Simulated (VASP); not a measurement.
Input of a VASP 6.6.1 run:

POSCAR

```
SiGeH2
1.0
    3.9342551494      0.0000000000      0.0000000000
   -1.9671275747      3.4071649043      0.0000000000
    0.0000000000      0.0000000000     31.1052000000
Si Ge H
1 1 2
Direct
    0.3333333333      0.6666666667      0.3326469565
    0.6666666667      0.3333333333      0.3094191998
    0.3333333333      0.6666666667      0.3805662280
    0.6666666667      0.3333333333      0.2601145519
```

Contents of INCAR.step1:

```
SYSTEM = SiGeH2
PREC     = Accurate       ! precision mode
ENCUT    = 450            ! plane-wave cutoff, eV
ISMEAR   = 0              ! smearing method
SIGMA    = 0.01           ! smearing width, eV
LREAL    = .False.        ! projectors in reciprocal space
LASPH    = .True.         ! aspherical terms in the spheres
NELM     = 120            ! most SCF steps
LDIPOL   = .True.       
IDIPOL   = 3            
DIPOL    = 0.5 0.5 0.321
NBANDS   = 18             ! bands
GGA      = PE             ! functional
ALGO     = Normal         ! electronic algorithm
EDIFF    = 1E-5           ! SCF threshold, eV
LWAVE    = .True.         ! write WAVECAR
LCHARG   = .False.        ! write CHGCAR
GGA_COMPAT= .False.      
NELMDL   = -8
```

Contents of INCAR.step2:

```
SYSTEM = SiGeH2
PREC     = Accurate       ! precision mode
ENCUT    = 450            ! plane-wave cutoff, eV
EDIFF    = 1E-6           ! SCF threshold, eV
ISMEAR   = 0              ! smearing method
SIGMA    = 0.01           ! smearing width, eV
LREAL    = .False.        ! projectors in reciprocal space
LASPH    = .True.         ! aspherical terms in the spheres
NELM     = 120            ! most SCF steps
ALGO     = Normal         ! electronic algorithm
ISIF     = 2              ! what is computed and relaxed
LWAVE    = .False.        ! write WAVECAR
LCHARG   = .True.         ! write CHGCAR
LDIPOL   = .True.       
IDIPOL   = 3            
DIPOL    = 0.5 0.5 0.321
METAGGA  = R2SCAN         ! meta-GGA
LMIXTAU  = .True.       
LELF     = .True.         ! ELF
LVHAR    = .True.       
LVACPOTAV= .True.       
NBANDS   = 18             ! bands
ISTART   = 1            
GGA_COMPAT= .False.
```

The input KPOINTS:

```
regular mesh
0
Gamma
  6 6 1
  0 0 0
```

Potentials or basis: VASP PAW PBE potentials, release 64 (Si, Ge_d, H).

The run is started by

```bash
$ cat potpaw_PBE.64/Si/POTCAR potpaw_PBE.64/Ge_d/POTCAR potpaw_PBE.64/H/POTCAR > POTCAR
$ cp INCAR.step1 INCAR
$ mpirun -np 1 vasp_std > vasp.out
$ cp INCAR.step2 INCAR
$ mpirun -np 1 vasp_std > vasp.out
```

Task: Estimate the ionisation potential of the upper face.

Result: 5.16 eV.

Task: What does it give for the largest force?

Result: 0.034 eV/Å.

Task: What does it give for the band gap on the k mesh?

Result: 2.25 eV.

Forces in eV/Å, atoms in the order of the input:
```
Si   0.000  0.000  0.020
Ge   0.000  0.000  0.031
H    0.000  0.000 -0.016
H    0.000  0.000 -0.034
```

Caveat: the PAW data sets were made with another functional, which shifts forces and pressure a little.

Timing: the r2SCAN single point behind this (4 atoms in its input) took 6.3 min of wall time on one MPI rank of Intel Xeon 8481C. The host was shared with other jobs.
